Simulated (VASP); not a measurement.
# F (C2/c) in VASP: single point with PBE+D3(BJ)

Aim: the single point of F with PBE+D3(BJ).

Program: VASP 6.6.1. These are calculated values, not measurements. Logs are shortened: lines on timing, memory, paths and dates and some standing lists are left out, and cuts for length are marked.

## (1) The cell of the first run

The structure is monoclinic, space group C2/c (No. 15). The conventional cell has a = 5.724 Å, b = 3.618 Å, c = 6.866 Å, α = 90.00°, β = 91.04°, γ = 90.00°. Within 1.9 Å of F (site symmetry 1) lie 1 F at 1.43 Å.

## (2) Single point, PBE+D3(BJ) (17.77 Å³/atom)

INCAR reads:

```
SYSTEM = F
ALGO = Normal ; EDIFF = 1E-6
ENCUT = 1350 ; GGA = PE
GGA_COMPAT = .FALSE. ; ISIF = 2
ISMEAR = 0 ; IVDW = 12
LASPH = .TRUE. ; LCHARG = .TRUE.
LELF = .TRUE. ; LREAL = .FALSE.
LVHAR = .TRUE. ; LWAVE = .FALSE.
NBANDS = 22 ; NELM = 120
PREC = Accurate ; SIGMA = 0.05
```

KPOINTS reads:

```
k-points
0
G
  8 8 4
  0 0 0
```

POSCAR reads:

```
F
1.0
    2.8460543891     -1.8089375016      0.3003524708
    2.8460543891      1.8089375016      0.3003524708
   -0.8442686830      0.0000000000      6.8137167082
F
4
Direct
    0.9138648456      0.5855481450      0.0939279973
    0.4144518550      0.0861351544      0.4060720027
    0.0861351544      0.4144518550      0.9060720027
    0.5855481450      0.9138648456      0.5939279973
```

Potentials or basis: VASP PAW PBE potentials, release 64 (F_h).

Run with:

```sh
$ cat potpaw_PBE.64/F_h/POTCAR > POTCAR
$ mpirun -np 1 vasp_std > vasp.out
```

OUTCAR:

```text
SYSTEM = F
   EDIFF = 1E-6
   ENCUT = 1350
   GGA = PE
   ISIF = 2
   ISMEAR = 0
   IVDW = 12
   LASPH = .TRUE.
   LREAL = .FALSE.
   NELM = 120
   PREC = Accurate
 IVDW          = 12

 ion  position               nearest neighbor table
   1  0.914  0.586  0.094-   3 1.43
   2  0.414  0.086  0.406-   4 1.43
   3  0.086  0.414  0.906-   1 1.43
   4  0.586  0.914  0.594-   2 1.43

  LATTYP: Found a base centered monoclinic cell.
 ALAT       =     5.7237180896
 B/A-ratio  =     0.6320847649
 C/A-ratio  =     1.1995389811
 COS(beta)  =    -0.0181341353

  Lattice vectors:

 A1 = (   2.8460543891,  -1.8089375016,   0.3003524708)
 A2 = (   2.8460543891,   1.8089375016,   0.3003524708)
 A3 = (  -0.8442686830,   0.0000000000,   6.8137167082)

Analysis of symmetry for initial positions (statically):
=====================================================================
 Subroutine PRICEL returns:
 Original cell was already a primitive cell.

 Routine SETGRP: Setting up the symmetry group for a
 base centered monoclinic supercell.

 Subroutine GETGRP returns: Found  4 space group operations
 (whereof  2 operations were pure point group operations)
 out of a pool of  4 trial point group operations.

The static configuration has the point symmetry S_2 .
 The point group associated with its full space group is C_2h.

Analysis of symmetry for dynamics (positions and initial velocities):
=====================================================================
 Subroutine PRICEL returns:
 Original cell was already a primitive cell.

 Routine SETGRP: Setting up the symmetry group for a
 base centered monoclinic supercell.

 Subroutine GETGRP returns: Found  4 space group operations
 (whereof  2 operations were pure point group operations)
 out of a pool of  4 trial point group operations.

The dynamic configuration has the point symmetry S_2 .
 The point group associated with its full space group is C_2h.

 Subroutine INISYM returns: Found  4 space group operations
 (whereof  2 operations are pure point group operations),
 and found     1 'primitive' translations

----------------------------------------------------------------------------------------

                                     Primitive cell

  volume of cell :      71.0760

  direct lattice vectors                    reciprocal lattice vectors
     2.846054389 -1.808937502  0.300352471     0.173414200 -0.276405348  0.021487271
     2.846054389  1.808937502  0.300352471     0.173414200  0.276405348  0.021487271
    -0.844268683  0.000000000  6.813716708    -0.015288391  0.000000000  0.144868437

  length of vectors
     3.385630233  3.385630233  6.865822965     0.327007804  0.327007804  0.145672918

  position of ions in fractional coordinates (direct lattice)
     0.913864846  0.585548145  0.093927997
     0.414451855  0.086135154  0.406072003
     0.086135154  0.414451855  0.906072003
     0.585548145  0.913864846  0.593927997

  ion indices of the primitive-cell ions
   primitive index   ion index
                 1           1
                 2           2
                 3           3
                 4           4

----------------------------------------------------------------------------------------

 KPOINTS: k-points

Automatic generation of k-mesh.
 Grid dimensions read from file:
 generate k-points for:    8    8    4

 Generating k-lattice:

  Cartesian coordinates                     Fractional coordinates (reciprocal lattice)
     0.021676775 -0.034550669  0.002685909     0.125000000 -0.000000000 -0.000000000
     0.021676775  0.034550669  0.002685909    -0.000000000  0.125000000 -0.000000000
    -0.003822098  0.000000000  0.036217109     0.000000000  0.000000000  0.250000000

  Length of vectors
     0.040875976  0.040875976  0.036418229

  Shift w.r.t. Gamma in fractional coordinates (k-lattice)
     0.000000000  0.000000000  0.000000000

 Subroutine IBZKPT returns following result:
 ===========================================

 Found     78 irreducible k-points:

 Following reciprocal coordinates:
            Coordinates               Weight
  0.000000  0.000000  0.000000      1.000000
  0.125000 -0.000000 -0.000000      4.000000
  0.250000 -0.000000 -0.000000      4.000000
  0.375000 -0.000000 -0.000000      4.000000
  0.500000 -0.000000 -0.000000      2.000000
  0.125000  0.125000 -0.000000      2.000000
[... 16 lines left out ...]
  0.125000 -0.000000  0.250000      4.000000
  0.250000  0.000000  0.250000      4.000000
 [... further k-points ...]
   k-points           NKPTS =     78   k-points in BZ     NKDIM =     78   number of bands    NBANDS=     22
   number of dos      NEDOS =    301   number of ions     NIONS =      4
   total plane-waves  NPLWV = 148176
   dimension x,y,z NGX =    42 NGY =   42 NGZ =   84
   dimension x,y,z NGXF=    84 NGYF=   84 NGZF=  168
   ions per type =               4
   NGX,Y,Z   is equivalent  to a cutoff of  20.62, 20.62, 20.34 a.u.
   NGXF,Y,Z  is equivalent  to a cutoff of  41.25, 41.25, 40.68 a.u.
 SYSTEM =  F
   PREC   = accura    normal or accurate (medium, high low for compatibility)
   ISTART =      0    job   : 0-new  1-cont  2-samecut
   ICHARG =      2    charge: 1-file 2-atom 10-const
   ISPIN  =      1    spin polarized calculation?
   LNONCOLLINEAR =      F non collinear calculations
   LSORBIT =      F    spin-orbit coupling
   LASPH  =      T    aspherical Exc in radial PAW
   ENCUT  = 1350.0 eV  99.22 Ry    9.96 a.u.  10.14 10.14 20.57*2*pi/ulx,y,z
   NELM   =    120;   NELMIN=  2; NELMDL= -5     # of ELM steps
   EDIFF  = 0.1E-05   stopping-criterion for ELM
   LREAL  =      F    real-space projection
   EDIFFG = 0.1E-04   stopping-criterion for IOM
   NSW    =      0    number of steps for IOM
   IBRION =     -1    ionic relax: 0-MD 1-quasi-New 2-CG
   NFREE  =      0    steps in history (QN), initial steepest desc. (CG)
   ISIF   =      2    stress and relaxation
   ISYM   =      2    0-nonsym 1-usesym 2-fastsym
   POTIM  = 0.5000    time-step for ionic-motion
   TEBEG  =    0.0;   TEEND  =   0.0 temperature during run
   PSTRESS=    0.0 pullay stress
   NELECT =      28.0000    total number of electrons
   NUPDOWN=      -1.0000    fix difference up-down
   EMIN   =  10.00;   EMAX   =-10.00  energy-range for DOS
   EFERMI =   0.00;   METHOD = LEGACY
   ISMEAR =     0;   SIGMA  =   0.05  broadening in eV -4-tet -1-fermi 0-gaus
   EFERMI_NEDOS =   21; number of points for ismear=-14 and -15
   IALGO  =     38    algorithm
   IMIX   =      4    mixing-type and parameters
     AMIX     =   0.40;   BMIX     =  1.00
     AMIX_MAG =   1.60;   BMIX_MAG =  1.00
  volume/ion in A,a.u.               =      17.77       119.91
  Fermi-wavevector in a.u.,A,eV,Ry     =   1.200107  2.267873 19.595873  1.440256
  Thomas-Fermi vector in A             =   2.335951
   LORBIT       =      0    0 simple, 1 ext, 2 COOP (PROOUT), +10 PAW based schemes
   GGA     = PE    functional components
   LHFCALC =     F    Hartree Fock is set to
   AEXX    =    0.0000 exact exchange contribution
   IVDW    =    12    specifies the selected vdW correction
   LEPSILON=     F    determine dielectric tensor
   LRPA    =     F    only Hartree local field effects (RPA)
 non-spin polarized calculation
 Gauss-broadening in eV      SIGMA  =   0.05
  energy-cutoff  :     1350.00
  volume of cell :       71.08
 maximum number of plane-waves:      8035
 NGX is ok and might be reduce to    42

 number of electron      28.0000002 magnetization

 Free energy of the ion-electron system (eV)
  ---------------------------------------------------
  ext. energy  EPLUGINS =         0.00000000
  ---------------------------------------------------
  free energy    TOTEN  =        -7.46306616 eV

  energy without entropy =       -7.46306616  energy(sigma->0) =       -7.46306616

 E-fermi :  -5.0098     XC(G=0):  -7.1869

 val. band max:       -5.2534619356   @ k =   0.0000   0.0000   0.0000
 cond. band min:      -2.3762902932   @ k =   0.0000   0.0000   0.0000
 fundamental gap:      2.8771716424
 Fermi energy:        -5.0097779107

 k-point     1 :       0.0000    0.0000    0.0000
  band No.  band energies     occupation
      1     -29.7463      2.00000
      2     -29.6504      2.00000
      3     -23.8700      2.00000
      4     -23.6119      2.00000
      5     -11.5240      2.00000
      6     -10.9517      2.00000
[... 14 lines left out ...]
     21      14.6606      0.00000
     22      14.9169      0.00000

 k-point     2 :       0.1250   -0.0000   -0.0000
  band No.  band energies     occupation
      1     -29.7352      2.00000
      2     -29.6465      2.00000
      3     -23.8591      2.00000
      4     -23.6208      2.00000
      5     -11.5072      2.00000
      6     -10.9737      2.00000
[... 14 lines left out ...]
     21      13.6405      0.00000
     22      14.8051      0.00000

 k-point     3 :       0.2500   -0.0000   -0.0000
  band No.  band energies     occupation
      1     -29.7066      2.00000
      2     -29.6385      2.00000
      3     -23.8286      2.00000
      4     -23.6467      2.00000
      5     -11.4560      2.00000
      6     -11.0382      2.00000
[... 14 lines left out ...]
     21      13.0679      0.00000
     22      13.3148      0.00000

 k-point     4 :       0.3750   -0.0000   -0.0000
  band No.  band energies     occupation
      1     -29.6726      2.00000
      2     -29.6357      2.00000
      3     -23.7846      2.00000
      4     -23.6863      2.00000
      5     -11.3705      2.00000
      6     -11.1388      2.00000
[... 14 lines left out ...]
     21      11.4364      0.00000
     22      11.6741      0.00000

 k-point     5 :       0.5000   -0.0000   -0.0000
  band No.  band energies     occupation
      1     -29.6471      2.00000
      2     -29.6459      2.00000
      3     -23.7359      2.00000
      4     -23.7333      2.00000
      5     -11.2598      2.00000
      6     -11.2564      2.00000
[... 14 lines left out ...]
     21      10.1900      0.00000
     22      10.2135      0.00000

 k-point     6 :       0.1250    0.1250   -0.0000
  band No.  band energies     occupation
      1     -29.7363      2.00000
      2     -29.6428      2.00000
      3     -23.8616      2.00000
      4     -23.6106      2.00000
      5     -11.5102      2.00000
      6     -10.9568      2.00000
[... 14 lines left out ...]
     21      14.5605      0.00000
     22      14.8388      0.00000

 k-point     7 :       0.2500    0.1250   -0.0000
  band No.  band energies     occupation
      1     -29.7178      2.00000
      2     -29.6337      2.00000
      3     -23.8443      2.00000
      4     -23.6191      2.00000
      5     -11.4814      2.00000
      6     -10.9842      2.00000
[... 324 lines left out ...]
      6     -11.0808      2.00000
[... 14 lines left out ...]
     21      10.9563      0.00000
     22      11.1996      0.00000

 k-point    21 :       0.5000    0.5000   -0.0000
  band No.  band energies     occupation
      1     -29.6773      2.00000
      2     -29.5984      2.00000
      3     -23.8123      2.00000
      4     -23.6031      2.00000
      5     -11.4175      2.00000
      6     -10.9868      2.00000
[... 14 lines left out ...]
     21      10.6860      0.00000
     22      12.3074      0.00000

 k-point    22 :       0.0000    0.0000    0.2500
  band No.  band energies     occupation
      1     -29.7326      2.00000
      2     -29.6648      2.00000
      3     -23.8324      2.00000
      4     -23.6499      2.00000
      5     -11.4464      2.00000
      6     -11.0432      2.00000
[... 14 lines left out ...]
     21      15.0371      0.00000
     22      15.9563      0.00000

 k-point    23 :       0.1250   -0.0000    0.2500
  band No.  band energies     occupation
      1     -29.7224      2.00000
      2     -29.6599      2.00000
      3     -23.8241      2.00000
      4     -23.6562      2.00000
      5     -11.4334      2.00000
      6     -11.0573      2.00000
[... 14 lines left out ...]
     21      13.4809      0.00000
     22      14.5897      0.00000

 k-point    24 :       0.2500    0.0000    0.2500
  band No.  band energies     occupation
      1     -29.6966      2.00000
      2     -29.6489      2.00000
      3     -23.8016      2.00000
      4     -23.6739      2.00000
      5     -11.3940      2.00000
      6     -11.0987      2.00000
[... 14 lines left out ...]
     21      12.1634      0.00000
     22      12.8664      0.00000

 [... further k-points ...]

------------------------ aborting loop because EDIFF is reached ----------------------------------------

 Edisp (eV)   -0.10300

 E8    (eV) :    -0.0222

  FORCE on cell =-STRESS in cart. coord.  units (eV):
  Direction    XX          YY          ZZ          XY          YZ          ZX
  --------------------------------------------------------------------------------------
  -------------------------------------------------------------------------------------
  Total      -0.28901    -0.51779    -1.32233     0.00000     0.00000     0.13635
  in kB      -6.51485   -11.67198   -29.80764     0.00000     0.00000     3.07362
  external pressure =      -16.00 kB  Pullay stress =        0.00 kB

 VOLUME and BASIS-vectors are now :
 -----------------------------------------------------------------------------
  energy-cutoff  :     1350.00
  volume of cell :       71.08
      direct lattice vectors                 reciprocal lattice vectors
     2.846054389 -1.808937502  0.300352471     0.173414200 -0.276405348  0.021487271
     2.846054389  1.808937502  0.300352471     0.173414200  0.276405348  0.021487271
    -0.844268683  0.000000000  6.813716708    -0.015288391  0.000000000  0.144868437

 POSITION                                       TOTAL-FORCE (eV/Angst)
 -----------------------------------------------------------------------------------
      4.18811     -0.59390      1.09035         0.053836     -0.200461     -0.407455
      1.08186     -0.59390      2.91721        -0.053836     -0.200461      0.407455
      0.65973      0.59390      6.32407        -0.053836      0.200461      0.407455
      3.76598      0.59390      4.49721         0.053836      0.200461     -0.407455
 -----------------------------------------------------------------------------------
    total drift:                               -0.000000     -0.000000      0.000000

  FREE ENERGIE OF THE ION-ELECTRON SYSTEM (eV)
  ---------------------------------------------------
  free  energy   TOTEN  =        -7.5660675022 eV

  energy  without entropy=       -7.5660675022  energy(sigma->0) =       -7.56606750
```

Wall time 11 min (1 thread of Intel Xeon Platinum 8259CL at 2.50GHz (Skylake/Cascade Lake), shared host); peak memory 0.61 GiB.

What came out:

- Free energy: -7.5661 eV
- Pressure: -1.6 GPa
- Largest force: 0.457 eV/Å
- Band gap on the k mesh: 2.88 eV
- Dispersion energy per atom: -0.026 eV

Forces in eV/Å, atoms in the order of the input:
```
F    0.054 -0.200 -0.407
F   -0.054 -0.200  0.407
F   -0.054  0.200  0.407
F    0.054  0.200 -0.407
```

Levels at points of the mesh, in eV from the valence-band top:
| k point | band 12 | band 13 | band 14 | band 15 | band 16 | band 17 |
| --- | --- | --- | --- | --- | --- | --- |
| (0.00, 0.00, 0.00) | -0.06 | -0.05 | 0.00 | 2.88 | 3.60 | 8.95 |
| (0.50, 0.00, 0.00) | -0.25 | -0.08 | -0.07 | 3.31 | 3.32 | 12.99 |
| (0.50, 0.50, 0.00) | -0.38 | -0.08 | -0.06 | 3.07 | 3.55 | 13.02 |
| (0.00, 0.00, 0.50) | -0.20 | -0.03 | -0.03 | 3.22 | 3.22 | 9.84 |
| (0.50, 0.00, 0.50) | -0.22 | -0.05 | -0.05 | 3.29 | 3.29 | 13.52 |
| (0.50, 0.50, 0.50) | -0.26 | -0.24 | -0.24 | 3.30 | 3.30 | 13.56 |
